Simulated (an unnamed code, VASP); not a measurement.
Two plane-wave programs on SrZrF3

Contents of INCAR:

```
SYSTEM = SrZrF3
PREC     = Accurate       ! precision mode
ENCUT    = 600            ! plane-wave cutoff, eV
EDIFF    = 1E-6           ! SCF threshold, eV
ISMEAR   = -1             ! smearing method
SIGMA    = 0.1            ! smearing width, eV
LREAL    = .False.        ! projectors in reciprocal space
LASPH    = .True.         ! aspherical terms in the spheres
NELM     = 120            ! most SCF steps
ALGO     = Normal         ! electronic algorithm
ISIF     = 2              ! what is computed and relaxed
LWAVE    = .False.        ! write WAVECAR
LCHARG   = .False.        ! write CHGCAR
GGA      = PE             ! functional
NBANDS   = 30             ! bands
GGA_COMPAT= .False.
```

Contents of KPOINTS:

```
Automatic mesh
0
Gamma
  4 4 4
  0 0 0
```

Contents of POSCAR:

```
SrZrF3
1.0
    4.3023280000      0.0000000000      0.0000000000
    0.0000000000      4.3023280000      0.0000000000
    0.0000000000      0.0000000000      4.3023280000
Sr Zr F
1 1 3
Direct
    0.0000000000      0.0000000000      0.0000000000
    0.5000000000      0.5000000000      0.5000000000
    0.0000000000      0.0000000000      0.5000000000
    0.5000000000      0.0000000000      0.0000000000
    0.0000000000      0.5000000000      0.0000000000
```

Input for the unnamed code:

```yaml
crystal:
  lattice:
    - [4.302328, 0.0, 0.0]
    - [0.0, 4.302328, 0.0]
    - [0.0, 0.0, 4.302328]
  atoms:
    - { symbol: Sr, position: [0.0, 0.0, 0.0] }
    - { symbol: Zr, position: [0.5, 0.5, 0.5] }
    - { symbol: F, position: [0.0, 0.0, 0.5] }
    - { symbol: F, position: [0.5, 0.0, 0.0] }
    - { symbol: F, position: [0.0, 0.5, 0.0] }
  symmetry: { tolerance: 0.0003 }
kpoints:
  mp_grid: { grid: [4, 4, 4], shift: [0, 0, 0] }
magnetization:
  spin_polarized: false
scf:
  occupations: { method: fermi_dirac }
hamiltonian:
  pseudopotentials: { kind: paw }
  xc: pbe
basis:
  ecutwfc: 420
output:
  forces: true
  stress: true
  eigenvalues: true
```

Alike in both runs: task single point; functional PBE; k mesh 4 × 4 × 4; no spin polarisation.

|  | VASP | unnamed code |
| --- | --- | --- |
| version | VASP 6.6.1 | unnamed code |
| potentials or method | VASP PAW PBE potentials, release 64 (Sr_sv, Zr_sv, F) | PAW plane waves |
| plane-wave cutoff (eV) | 600 | 420 |
| occupations | fermi-dirac, width 0.1 eV | fermi-dirac |
| valence electrons in the cell | 43 | 43 |

```tsv
	VASP	unnamed code	unnamed code less VASP
gap on the k mesh at the Fermi level (eV)	none	none	-
pressure (GPa)	23.5	22.6	-0.90
```

A gap of «none» marks a metal or a gap that the smearing closes.

The k mesh is coarse, so the values compare programs but aren't converged.

Time and hardware:

- unnamed code: 2.8 s of wall time on 1 thread of an Arm Neoverse N1, started by `dft run input.yaml --threads 1 --pin off --max-ram 2560MiB --backend cpu --events-out ev --progress --plain --runs-dir out`.

Each time is that of a single run on a host shared with other jobs, which can slow it. A time includes anything else that the run computed. The unnamed code was a development build. These times show the scale of the cost.
